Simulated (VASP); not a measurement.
Set up this calculation in VASP 6.6.1, as the native input.

- Task: single point
- Functional: PBE
- Potentials or basis: VASP PAW PBE potentials, release 64 (Pb_d, Se)
- Cutoff: 500 eV
- k mesh: 10 × 10 × 10
- Occupations: gaussian, width 0.02 eV
- Spin: no spin polarisation
- Dipole correction: no
- Further INCAR settings: ALGO = Normal; EDIFF = 1e-06; NBANDS = 17

The structure of PbSe lies in POSCAR:

```
PbSe
1.0
    0.0000000000      3.1087319932      3.1087319932
    3.1087319932      0.0000000000      3.1087319932
    3.1087319932      3.1087319932      0.0000000000
Pb Se
1 1
Direct
    0.0000000000      0.0000000000      0.0000000000
    0.5000000000      0.5000000000      0.5000000000
```

These files were run (other wordings do the same):

INCAR

```
PREC     = Accurate       # precision mode
ENCUT    = 500            # plane-wave cutoff, eV
EDIFF    = 1E-6           # SCF threshold, eV
ISMEAR   = 0              # smearing method
SIGMA    = 0.02           # smearing width, eV
LREAL    = False          # projectors in reciprocal space
LASPH    = True           # aspherical terms in the spheres
NELM     = 120            # most SCF steps
ALGO     = Normal         # electronic algorithm
ISIF     = 2              # what is computed and relaxed
LWAVE    = False          # write WAVECAR
LCHARG   = False          # write CHGCAR
GGA      = PE             # functional
NBANDS   = 17             # bands
GGA_COMPAT= False
```

KPOINTS

```
regular mesh
0
Gamma
  10 10 10
```

Potentials or basis: VASP PAW PBE potentials, release 64 (Pb_d, Se).

Launch:

```sh
$ cat potpaw_PBE.64/Pb_d/POTCAR potpaw_PBE.64/Se/POTCAR > POTCAR
$ mpirun -np 1 vasp_std > vasp.out
```

Results of the run:

```json
{"Pressure": "0.0 GPa", "Band gap on the k mesh": "0.44 eV"}
```

Caveat: spin-orbit coupling is left out, which moves the levels of the heavy elements.

Run time: 23 s on 1 thread of Intel Xeon 8481C, on a shared host, peak memory 0.2 GiB.
